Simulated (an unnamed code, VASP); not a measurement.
**ZnCu: VASP beside the unnamed code**

The input INCAR:

```
PREC = Accurate ; ENCUT = 520
EDIFF = 1E-7 ; ISMEAR = 0
SIGMA = 0.15 ; LREAL = F
LASPH = T ; NELM = 60
ALGO = Fast ; ISIF = 2
LWAVE = F ; LCHARG = F
GGA = PE ; NBANDS = 18
```

The input KPOINTS:

```
regular mesh
0
Gamma
  18 18 18
```

Contents of POSCAR:

```
ZnCu
1.0
    3.0280010634      0.0000000000      0.0000000000
    0.0000000000      3.0280010634      0.0000000000
    0.0000000000      0.0000000000      2.7857609783
Zn Cu
1 1
Direct
    0.5000000000      0.5000000000      0.5000000000
    0.0000000000      0.0000000000      0.0000000000
```

Input for the unnamed code:

```yaml
crystal:
  lattice:
    - [3.0280010634, 0.0, 0.0]
    - [0.0, 3.0280010634, 0.0]
    - [0.0, 0.0, 2.7857609783]
  atoms:
    - { symbol: Zn, position: [0.5, 0.5, 0.5] }
    - { symbol: Cu, position: [0.0, 0.0, 0.0] }
basis:
  ecutwfc: 420
kpoints:
  mp_grid: { grid: [18, 18, 18] }
hamiltonian:
  xc: pbe
scf:
  occupations: { method: gaussian, width: 0.15 }
output:
  forces: true
  stress: true
  eigenvalues: true
```

Alike in both runs: task single point; functional PBE; k mesh 18 × 18 × 18; occupations gaussian, width 0.15 eV; no spin polarisation.

```csv
,VASP,unnamed code
version,VASP 6.6.1,unnamed code
potentials or method,"VASP PAW PBE potentials, release 64 (Zn, Cu)","scalar-relativistic, plane waves, PAW"
plane-wave cutoff (eV),520,420
valence electrons in the cell,23,31
```

|  | VASP | unnamed code | unnamed code less VASP |
| --- | --- | --- | --- |
| gap on the k mesh at the Fermi level (eV) | none | none | - |
| pressure (GPa) | 3.0 | 2.5 | -0.57 |
| traceless stress, the component that is largest in VASP (GPa) | 1.34 | 1.27 | -0.064 |

A gap of «none» marks a metal or a gap that the smearing closes. The functional is the same, so the differences come from potentials, cutoffs and numerics. VASP's potentials hold 23 valence electrons a cell and the unnamed code's 31, so a difference there can come from the potentials and not from the codes.

Cost of the runs:

|  | VASP | unnamed code |
| --- | --- | --- |
| wall time | not given | 22 s |
| run on | 1 core | 1 thread |
| processor | virtual AMD Turin | Arm Neoverse N1 |
| launch command | `mpirun -np 1 vasp_std > vasp.out` | `dft run input.yaml --threads 1 --pin off --max-ram 2560MiB --backend cpu --events-out ev --progress --plain --runs-dir out` |

Each run was timed once on a host shared with other jobs, which can slow it. A time includes anything else that the run computed. The unnamed code was a development build.
